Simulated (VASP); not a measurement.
# MnO (R-3m) in VASP: further runs

The runs below take MnO through single point, with PBE.

Everything below comes from runs of VASP 6.6.1. Logs are shortened: lines on timing, memory, paths and dates and some standing lists are left out, and cuts for length are marked.

## (1) The cell of the first run

The structure is trigonal, space group R-3m (No. 166). The conventional cell has a = 3.063 Å, b = 3.063 Å, c = 5.975 Å, α = 90.00°, β = 90.00°, γ = 120.00°. Within 2.7 Å of Mn (site symmetry -3m) lie 6 O at 2.03 Å and 6 Mn at 2.66 Å. O (site symmetry -3m) has 6 Mn at 2.03 Å and 6 O at 2.66 Å within 2.7 Å.

## (2) Single point, PBE (8.09 Å³/atom)

The input, INCAR:

```
SYSTEM = MnO
ALGO = Normal ; EDIFF = 1E-6
ENCUT = 520 ; GGA = PE
ISIF = 2 ; ISMEAR = 0
LASPH = .True. ; LCHARG = .True.
LELF = .True. ; LREAL = .False.
LVHAR = .True. ; LWAVE = .False.
NBANDS = 16 ; NELM = 80
PREC = Accurate ; SIGMA = 0.05
```

The input, KPOINTS:

```
k-points
0
Gamma
  14 14 14
  0 0 0
```

The input, POSCAR:

```
MnO
1.0
    1.5313550565      0.8841282555      1.9916084554
   -1.5313550565      0.8841282555      1.9916084554
    0.0000000000     -1.7682565069      1.9916084572
Mn O
1 1
Direct
    1.0000000000      0.0000000000      0.0000000000
    0.5000000000      0.5000000000      0.5000000000
```

Potentials or basis: VASP PAW PBE potentials, release 64 (Mn_pv, O).

Run with:

```
> cat potpaw_PBE.64/Mn_pv/POTCAR potpaw_PBE.64/O/POTCAR > POTCAR
> mpirun -np 1 vasp_std > vasp.out
```

OUTCAR:

```text
SYSTEM = MnO
   EDIFF = 1E-6
   ENCUT = 520
   GGA = PE
   ISIF = 2
   ISMEAR = 0
   LASPH = .True.
   LREAL = .False.
   NELM = 80
   PREC = Accurate

 ion  position               nearest neighbor table
   1  0.000  0.000  0.000-   2 2.03   2 2.03   2 2.03   2 2.03   2 2.03   2 2.03
   2  0.500  0.500  0.500-   1 2.03   1 2.03   1 2.03   1 2.03   1 2.03   1 2.03

  LATTYP: Found a trigonal (rhomboedric) cell.
 ALAT       =     2.6633128470
 COS(alpha) =     0.3387930322

  Lattice vectors:

 A1 = (   1.5313550565,   0.8841282555,   1.9916084554)
 A2 = (  -1.5313550565,   0.8841282555,   1.9916084554)
 A3 = (   0.0000000000,  -1.7682565069,   1.9916084572)

Analysis of symmetry for initial positions (statically):
=====================================================================
 Subroutine PRICEL returns:
 Original cell was already a primitive cell.

 Routine SETGRP: Setting up the symmetry group for a
 trigonal (rhombohedral) supercell.

 Subroutine GETGRP returns: Found 12 space group operations
 (whereof 12 operations were pure point group operations)
 out of a pool of 12 trial point group operations.

The static configuration has the point symmetry D_3d.

Analysis of symmetry for dynamics (positions and initial velocities):
=====================================================================
 Subroutine PRICEL returns:
 Original cell was already a primitive cell.

 Routine SETGRP: Setting up the symmetry group for a
 trigonal (rhombohedral) supercell.

 Subroutine GETGRP returns: Found 12 space group operations
 (whereof 12 operations were pure point group operations)
 out of a pool of 12 trial point group operations.

The dynamic configuration has the point symmetry D_3d.

 Subroutine INISYM returns: Found 12 space group operations
 (whereof 12 operations are pure point group operations),
 and found     1 'primitive' translations

----------------------------------------------------------------------------------------

                                     Primitive cell

  volume of cell :      16.1788

  direct lattice vectors                    reciprocal lattice vectors
     1.531355057  0.884128255  1.991608455     0.326508211  0.188509604  0.167368908
    -1.531355057  0.884128255  1.991608455    -0.326508211  0.188509604  0.167368908
     0.000000000 -1.768256507  1.991608457     0.000000000 -0.377019207  0.167368909

  length of vectors
     2.663312847  2.663312847  2.663312847     0.412499496  0.412499496  0.412499496

  position of ions in fractional coordinates (direct lattice)
     0.000000000  0.000000000  0.000000000
     0.500000000  0.500000000  0.500000000

  ion indices of the primitive-cell ions
   primitive index   ion index
                 1           1
                 2           2

----------------------------------------------------------------------------------------

 KPOINTS: k-points

Automatic generation of k-mesh.
 Grid dimensions read from file:
 generate k-points for:   14   14   14

 Generating k-lattice:

  Cartesian coordinates                     Fractional coordinates (reciprocal lattice)
     0.023322015  0.013464972  0.011954922     0.071428571  0.000000000  0.000000000
    -0.023322015  0.013464972  0.011954922     0.000000000  0.071428571  0.000000000
     0.000000000 -0.026929943  0.011954922    -0.000000000 -0.000000000  0.071428571

  Length of vectors
     0.029464250  0.029464250  0.029464250

  Shift w.r.t. Gamma in fractional coordinates (k-lattice)
     0.000000000  0.000000000  0.000000000

 Subroutine IBZKPT returns following result:
 ===========================================

 Found    288 irreducible k-points:

 Following reciprocal coordinates:
            Coordinates               Weight
  0.000000  0.000000  0.000000      1.000000
  0.071429 -0.000000  0.000000      6.000000
  0.142857  0.000000  0.000000      6.000000
  0.214286  0.000000  0.000000      6.000000
  0.285714 -0.000000  0.000000      6.000000
  0.357143  0.000000  0.000000      6.000000
[... 16 lines left out ...]
  0.214286  0.142857  0.000000     12.000000
  0.285714  0.142857  0.000000     12.000000
 [... further k-points ...]
   k-points           NKPTS =    288   k-points in BZ     NKDIM =    288   number of bands    NBANDS=     16
   number of dos      NEDOS =    301   number of ions     NIONS =      2
   total plane-waves  NPLWV =   8000
   dimension x,y,z NGX =    20 NGY =   20 NGZ =   20
   dimension x,y,z NGXF=    40 NGYF=   40 NGZF=   40
   ions per type =               1   1
   NGX,Y,Z   is equivalent  to a cutoff of  12.48, 12.48, 12.48 a.u.
   NGXF,Y,Z  is equivalent  to a cutoff of  24.97, 24.97, 24.97 a.u.
 SYSTEM =  MnO
   PREC   = accura    normal or accurate (medium, high low for compatibility)
   ISTART =      0    job   : 0-new  1-cont  2-samecut
   ICHARG =      2    charge: 1-file 2-atom 10-const
   ISPIN  =      1    spin polarized calculation?
   LNONCOLLINEAR =      F non collinear calculations
[... 114 lines left out ...]
      6       4.2996      2.00000
[... 8 lines left out ...]
     15      27.3616      0.00000
     16      32.6609      0.00000

 k-point     6 :       0.3571    0.0000    0.0000
  band No.  band energies     occupation
      1     -37.4858      2.00000
      2     -37.3051      2.00000
      3     -37.0687      2.00000
      4     -10.2926      2.00000
      5       1.5988      2.00000
      6       3.9223      2.00000
[... 8 lines left out ...]
     15      26.5012      0.00000
     16      31.7319      0.00000

 k-point     7 :       0.4286    0.0000    0.0000
  band No.  band energies     occupation
      1     -37.5186      2.00000
      2     -37.3040      2.00000
      3     -37.0748      2.00000
      4     -10.0377      2.00000
      5       1.0036      2.00000
      6       3.6860      2.00000
[... 8 lines left out ...]
     15      25.8990      0.00000
     16      31.0815      0.00000

 k-point     8 :       0.5000   -0.0000    0.0000
  band No.  band energies     occupation
      1     -37.5305      2.00000
      2     -37.3036      2.00000
      3     -37.0769      2.00000
      4      -9.9427      2.00000
      5       0.7936      2.00000
      6       3.6057      2.00000
[... 8 lines left out ...]
     15      25.6829      0.00000
     16      30.8510      0.00000

 k-point     9 :       0.0714    0.0714    0.0000
  band No.  band energies     occupation
      1     -37.3185      2.00000
      2     -37.3169      2.00000
      3     -37.0219      2.00000
      4     -11.4449      2.00000
      5       5.4927      2.00000
      6       5.7896      2.00000
[... 8 lines left out ...]
     15      29.2960      0.00000
     16      30.1285      0.00000
[... 172 lines left out ...]
 k-point    19 :      -0.2143    0.0714    0.0000
  band No.  band energies     occupation
      1     -37.4005      2.00000
      2     -37.3161      2.00000
      3     -37.0490      2.00000
      4     -10.8594      2.00000
      5       3.2562      2.00000
      6       4.6567      2.00000
[... 8 lines left out ...]
     15      27.5250      0.00000
     16      31.8735      0.00000

 k-point    20 :      -0.1429    0.0714   -0.0000
  band No.  band energies     occupation
      1     -37.3591      2.00000
      2     -37.3167      2.00000
      3     -37.0331      2.00000
      4     -11.1631      2.00000
      5       4.2650      2.00000
      6       5.1546      2.00000
[... 8 lines left out ...]
     15      28.2876      0.00000
     16      31.4559      0.00000

 k-point    21 :      -0.0714    0.0714    0.0000
  band No.  band energies     occupation
      1     -37.3315      2.00000
      2     -37.3151      2.00000
      3     -37.0203      2.00000
      4     -11.3793      2.00000
      5       5.1279      2.00000
      6       5.5962      2.00000
[... 8 lines left out ...]
     15      28.9835      0.00000
     16      30.7186      0.00000

 k-point    22 :       0.1429    0.1429    0.0000
  band No.  band energies     occupation
      1     -37.3370      2.00000
      2     -37.3320      2.00000
      3     -37.0511      2.00000
      4     -11.1700      2.00000
      5       4.3510      2.00000
      6       5.3327      2.00000
[... 8 lines left out ...]
     15      28.5846      0.00000
     16      30.1194      0.00000

 k-point    23 :       0.2143    0.1429    0.0000
  band No.  band energies     occupation
      1     -37.3696      2.00000
      2     -37.3292      2.00000
      3     -37.0687      2.00000
      4     -10.9536      2.00000
      5       3.6575      2.00000
      6       4.9523      2.00000
[... 8 lines left out ...]
     15      28.3647      0.00000
     16      29.7275      0.00000

 k-point    24 :       0.2857    0.1429    0.0000
  band No.  band energies     occupation
      1     -37.4148      2.00000
      2     -37.3257      2.00000
      3     -37.0836      2.00000
      4     -10.6683      2.00000
      5       2.8578      2.00000
      6       4.4632      2.00000
[... 8 lines left out ...]
     15      27.7729      0.00000
     16      30.0469      0.00000

 [... further k-points ...]

------------------------ aborting loop because EDIFF is reached ----------------------------------------

  FORCE on cell =-STRESS in cart. coord.  units (eV):
  Direction    XX          YY          ZZ          XY          YZ          ZX
  --------------------------------------------------------------------------------------
  -------------------------------------------------------------------------------------
  Total        1.2412957      1.2412957      1.2141331      0.0000000     -0.0000000     -0.0000000
  in kB      122.9247836    122.9247836    120.2348838      0.0000000     -0.0000000     -0.0000000
  external PRESSURE =     122.0281504 kB  Pullay stress =       0.0000000 kB

 VOLUME and BASIS-vectors are now :
 -----------------------------------------------------------------------------
  energy-cutoff  :      520.00
  volume of cell :       16.18
      direct lattice vectors                 reciprocal lattice vectors
     1.531355057  0.884128255  1.991608455     0.326508211  0.188509604  0.167368908
    -1.531355057  0.884128255  1.991608455    -0.326508211  0.188509604  0.167368908
     0.000000000 -1.768256507  1.991608457     0.000000000 -0.377019207  0.167368909

 POSITION                                       TOTAL-FORCE (eV/Angst)
 -----------------------------------------------------------------------------------
      0.00000      0.00000      0.00000         0.000000     -0.000000     -0.000000
      0.00000      0.00000      2.98741         0.000000      0.000000      0.000000
 -----------------------------------------------------------------------------------
    total drift:                               -0.000000     -0.000000      0.000000

  FREE ENERGIE OF THE ION-ELECTRON SYSTEM (eV)
  ---------------------------------------------------
  free  energy   TOTEN  =       -14.9602518150 eV

  energy  without entropy=      -14.9564548265  energy(sigma->0) =      -14.95835332
```

Wall time 47 s (1 thread of Intel Xeon Platinum 8259CL at 2.50GHz (Skylake/Cascade Lake), shared host); peak memory 0.18 GiB.

Results:

| Item | Value |
| --- | --- |
| Free energy | -14.9603 eV |
| Pressure | 12.2 GPa |
| Band gap on the k mesh | zero (an odd number of electrons rules out a gap without spin polarisation) |

Levels at points of the mesh, in eV from the Fermi level:
| k point | band 5 | band 6 | band 7 | band 8 | band 9 | band 10 | band 11 | band 12 | band 13 | band 14 |
| --- | --- | --- | --- | --- | --- | --- | --- | --- | --- | --- |
| (0.00, 0.00, 0.00) | -5.15 | -5.15 | -4.09 | -2.72 | -2.72 | -0.99 | -0.79 | -0.79 | 2.62 | 16.30 |
| (0.50, 0.00, 0.00) | -10.38 | -7.57 | -6.05 | -1.30 | -0.95 | 0.87 | 2.00 | 2.58 | 5.78 | 10.80 |
| (0.50, 0.50, 0.00) | -8.69 | -6.90 | -5.10 | -3.79 | -0.56 | -0.05 | 0.36 | 0.62 | 8.97 | 10.33 |
| (0.50, 0.50, 0.50) | -9.92 | -8.50 | -8.50 | 0.35 | 0.35 | 0.53 | 2.89 | 2.89 | 4.46 | 12.31 |

Caveat: the cell stands under pressure; an odd number of electrons without spin polarisation forces a metal; a magnetic or distorted state may lie lower; the run has no spin polarisation; semilocal functionals often make such compounds metallic where correlation or magnetic order opens a gap, which also shifts bond lengths. With open d or f shells a metallic result of PBE can be an artefact of self-interaction; +U or a hybrid may open a gap.

## (3) Single point, PBE (8.26 Å³/atom)

This run uses another cell than the first one, of 8.26 Å³/atom.

The input, INCAR:

```
PREC = Accurate
ENCUT = 520
EDIFF = 1E-6
ISMEAR = 0
SIGMA = 0.05
LREAL = F
LASPH = T
NELM = 80
ALGO = Normal
ISIF = 2
LWAVE = F
LCHARG = F
GGA = PE
NBANDS = 16
```

The input, KPOINTS:

```
regular mesh
0
Gamma
  14 14 14
```

The input, POSCAR:

```
MnO
1.0
    1.5390319197      0.8885604945      2.0128682215
   -1.5390319197      0.8885604945      2.0128682215
    0.0000000000     -1.7771209849      2.0128682232
Mn O
1 1
Direct
    1.0000000000      0.0000000000      0.0000000000
    0.5000000000      0.5000000000      0.5000000000
```

Potentials or basis: VASP PAW PBE potentials, release 64 (Mn_pv, O).

Run with:

```
> cat potpaw_PBE.64/Mn_pv/POTCAR potpaw_PBE.64/O/POTCAR > POTCAR
> mpirun -np 1 vasp_std > vasp.out
```

Wall time 45 s (1 thread of Intel Xeon Platinum 8259CL at 2.50GHz (Skylake/Cascade Lake), shared host); peak memory 0.18 GiB.

It converged, with:

```yaml
Free_energy: -14.9801 eV
Pressure: 6.3 GPa
Band_gap_on_the_k_mesh: zero (an odd number of electrons rules out a gap without spin polarisation)
```

Stress tensor (GPa, compression positive):
```
6.33 0.00 0.00
0.00 6.33 0.00
0.00 0.00 6.12
```

Levels at points of the mesh, in eV from the Fermi level:
| k point | band 5 | band 6 | band 7 | band 8 | band 9 | band 10 | band 11 | band 12 | band 13 | band 14 |
| --- | --- | --- | --- | --- | --- | --- | --- | --- | --- | --- |
| (0.00, 0.00, 0.00) | -5.06 | -5.06 | -4.03 | -2.62 | -2.62 | -0.99 | -0.78 | -0.78 | 2.44 | 16.18 |
| (0.50, 0.00, 0.00) | -10.18 | -7.41 | -5.96 | -1.23 | -0.91 | 0.83 | 1.96 | 2.51 | 5.68 | 10.58 |
| (0.50, 0.50, 0.00) | -8.54 | -6.76 | -5.04 | -3.68 | -0.53 | -0.04 | 0.33 | 0.58 | 8.77 | 10.16 |
| (0.50, 0.50, 0.50) | -9.72 | -8.29 | -8.29 | 0.32 | 0.32 | 0.50 | 2.80 | 2.80 | 4.41 | 12.22 |

Caveat: the cell stands under pressure; an odd number of electrons without spin polarisation forces a metal; a magnetic or distorted state may lie lower; the run has no spin polarisation; semilocal functionals often make such compounds metallic where correlation or magnetic order opens a gap, which also shifts bond lengths. Spin polarisation is off, so any magnetic state and its effect on volume and gap are missing.

## (4) Single point, PBE (8.59 Å³/atom)

This run uses another cell than the first one, of 8.59 Å³/atom.

The input, INCAR:

```
PREC     = Accurate       # precision mode
ENCUT    = 520            # plane-wave cutoff, eV
EDIFF    = 1E-6           # SCF threshold, eV
ISMEAR   = 0              # smearing method
SIGMA    = 0.05           # smearing width, eV
LREAL    = F              # projectors in reciprocal space
LASPH    = T              # aspherical terms in the spheres
NELM     = 60             # most SCF steps
ALGO     = Normal         # electronic algorithm
ISIF     = 2              # what is computed and relaxed
LWAVE    = F              # write WAVECAR
LCHARG   = F              # write CHGCAR
GGA      = PE             # functional
NBANDS   = 16             # bands
```

The input, KPOINTS:

```
Automatic mesh
0
Gamma
  14 14 14
```

The input, POSCAR:

```
MnO
1.0
    1.5543256950      0.8973903598      2.0540009538
   -1.5543256950      0.8973903598      2.0540009538
    0.0000000000     -1.7947807155      2.0540009556
Mn O
1 1
Direct
    1.0000000000      0.0000000000      0.0000000000
    0.5000000000      0.5000000000      0.5000000000
```

Run with:

```
> cat potpaw_PBE.64/Mn_pv/POTCAR potpaw_PBE.64/O/POTCAR > POTCAR
> mpirun -np 1 vasp_std > vasp.out
```

It took 45 s on 1 thread of Intel Xeon Platinum 8259CL at 2.50GHz (Skylake/Cascade Lake), shared host; peak memory 0.19 GiB.

The run converged. Its results:

| Item | Value |
| --- | --- |
| Free energy | -14.9854 eV |
| Pressure | -3.9 GPa |
| Band gap on the k mesh | zero (an odd number of electrons rules out a gap without spin polarisation) |

Levels at points of the mesh, in eV from the Fermi level:
| k point | band 6 | band 7 | band 8 | band 9 | band 10 | band 11 | band 12 | band 13 |
| --- | --- | --- | --- | --- | --- | --- | --- | --- |
| (0.00, 0.00, 0.00) | -4.88 | -3.91 | -2.42 | -2.42 | -0.99 | -0.74 | -0.74 | 2.12 |
| (0.50, 0.00, 0.00) | -7.11 | -5.78 | -1.12 | -0.84 | 0.75 | 1.87 | 2.37 | 5.48 |
| (0.50, 0.50, 0.00) | -6.50 | -4.91 | -3.46 | -0.49 | -0.02 | 0.28 | 0.52 | 8.38 |
| (0.50, 0.50, 0.50) | -7.91 | -7.91 | 0.27 | 0.27 | 0.45 | 2.64 | 2.64 | 4.34 |

Caveat: the cell stands under tension; an odd number of electrons without spin polarisation forces a metal; a magnetic or distorted state may lie lower; the run has no spin polarisation; semilocal functionals often make such compounds metallic where correlation or magnetic order opens a gap, which also shifts bond lengths. Spin polarisation is off, so any magnetic state and its effect on volume and gap are missing.

## (5) The runs side by side

| cell | gap on the mesh (eV) | pressure (GPa) |
| --- | --- | --- |
| a = 2.663 Å, angles 70.2°, 2 atoms | none | 12.2 |
| a = 2.685 Å, angles 69.9°, 2 atoms | none | 6.3 |
| a = 2.728 Å, angles 69.5°, 2 atoms | none | -3.9 |

Alike in all rows: task single point; level PBE; potentials or basis VASP PAW PBE potentials, release 64 (Mn_pv, O); no spin polarisation; k mesh 14 × 14 × 14; cutoff (eV) 520; smearing gaussian 0.05 eV.

Caveats: an odd number of electrons without spin polarisation forces a metal; a magnetic or distorted state may lie lower; the run has no spin polarisation; semilocal functionals often make such compounds metallic where correlation or magnetic order opens a gap, which also shifts bond lengths; the cell stands under pressure (at least some runs); the cell stands under tension (at least some runs).

Total energies depend on the potentials used, so only differences within one code and one set of settings carry meaning.
